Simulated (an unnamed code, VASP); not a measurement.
## Two plane-wave programs on Li

```xyz
2
Lattice="0.0000 2.5583 5.3519 1.5400 0.0000 5.3519 1.5400 2.5583 0.0000" Properties=species:S:1:pos:R:3 pbc="T T T"
Li    1.5400    2.5583    9.3128
Li    1.5400    2.5583    1.3911
```

Alike in both runs: functional r2SCAN; k mesh 22 × 22 × 22; occupations gaussian, width 0.1 eV; no spin polarisation.

The unnamed code relaxed the structure, and its values are those at the end. VASP's run is a single point on that final structure, the one shown.

|  | VASP | unnamed code |
| --- | --- | --- |
| version | VASP 6.6.1 | unnamed code |
| potentials or method | VASP PAW PBE potentials, release 64 (Li_sv) | scalar-relativistic, plane waves, PAW |
| plane-wave cutoff (eV) | 520 | 500 |
| valence electrons in the cell | 6 | 6 |

|  | VASP | unnamed code | unnamed code less VASP |
| --- | --- | --- | --- |
| gap on the k mesh at the Fermi level (eV) | none | none | - |
| rms of the force components (eV/Å) | 0.004 | 0.000 | -0.0037 |

VASP's potentials were made for PBE, not for r2SCAN. A gap of «none» marks a metal or a gap that the smearing closes.

Noted on VASP's run: the cutoff is under 1.25 times that of the potentials, so the pressure is a little rough.
